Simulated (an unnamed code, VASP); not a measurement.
One calculation of GaC4, two programs

```
Ga C
1.0
     3.69780    0.00000    0.00000
     0.00000    3.69780    0.00000
     0.00000    0.00000    3.69780
Ga C
1 4
Direct
  0.00000 0.00000 0.00000
  0.00000 0.50000 0.50000
  0.50000 0.00000 0.50000
  0.50000 0.50000 0.00000
  0.50000 0.50000 0.50000
```

Alike in both runs: task relaxation of cell and atoms; functional PBE; k mesh 6 × 6 × 6; occupations gaussian, width 0.1 eV; no spin polarisation.

```csv
,VASP,unnamed code
version,VASP 6.6.1,unnamed code
potentials or method,"VASP PAW PBE potentials, release 64 (Ga_d, C), cutoff 600 eV","scalar-relativistic, plane waves, PAW"
valence electrons in the cell,29,29
```

```csv
,VASP,unnamed code,unnamed code less VASP
"gap on the k mesh at the Fermi level, each at its own relaxed structure (eV)",none,none,-
relaxed volume (Å³/atom),8.42,8.43,+0.006
relaxed cell length with the largest relative difference (Å),3.479,3.480,+0.0008
```

A gap of «none» marks a metal or a gap that the smearing closes.

Noted on VASP's run: the volume moved by over 15 %.

Time and hardware:

|  | VASP | unnamed code |
| --- | --- | --- |
| wall time | not given | 7.7 s |
| run on | 1 core | 1 thread |
| processor | Intel Xeon Platinum 8488C (Sapphire Rapids) | Arm Neoverse V2 |
| launch command | `mpirun -np 1 vasp_std > vasp.out` | `dft run input.yaml --threads 1 --pin off --max-ram 2048MiB --backend cpu --events-out ev --progress --plain --runs-dir out` |

Each time is that of a single run on a host shared with other jobs, which can slow it. The unnamed code's time covers its whole relaxation, of 7 steps. The unnamed code was a development build.
